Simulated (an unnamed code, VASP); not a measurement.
**Mg: VASP beside the unnamed code**

```
Mg
1.0
     2.92775    0.00000    0.00000
     0.00000    2.92775    0.00000
     0.00000    0.00000    2.92775
Mg
1
Direct
  0.00000 0.00000 0.00000
```

Alike in both runs: task relaxation of cell and atoms; functional BLYP; k mesh 11 × 11 × 11; occupations fermi-dirac, width 0.1 eV; no spin polarisation.

```csv
,VASP,unnamed code
version,VASP 6.6.1,unnamed code
potentials or method,"VASP PAW PBE potentials, release 64 (Mg), cutoff 600 eV","plane waves (420 eV) with PAW, scalar-relativistic"
valence electrons in the cell,2,10
```

The unnamed code gave:

| Property | Result |
| --- | --- |
| relaxed volume (Å³/atom) | 29.54 |
| relaxed cell length with the largest relative difference (Å) | 3.091 |

Problem. Which values does VASP return?

Solution. Relaxed volume (Å³/atom): 29.66; relaxed cell length with the largest relative difference (Å): 3.095.

VASP's potentials were made for PBE, not for BLYP. VASP's potentials hold 2 valence electrons a cell and the unnamed code's 10, so a difference there can come from the potentials and not from the codes.

Noted on VASP's run: the volume moved by over 15 %.

Run times:

- unnamed code: 2.9 s of wall time on 2 threads of an Intel Xeon Platinum 8375C (Ice Lake), started by `dft run input.yaml --threads 2 --pin off --max-ram 5120MiB --backend cpu --events-out ev --progress --plain --runs-dir out`.

Each run was timed once on a host shared with other jobs, which can slow it. The unnamed code's time covers its whole relaxation, of 5 steps. The unnamed code was a development build. These times show the scale of the cost.
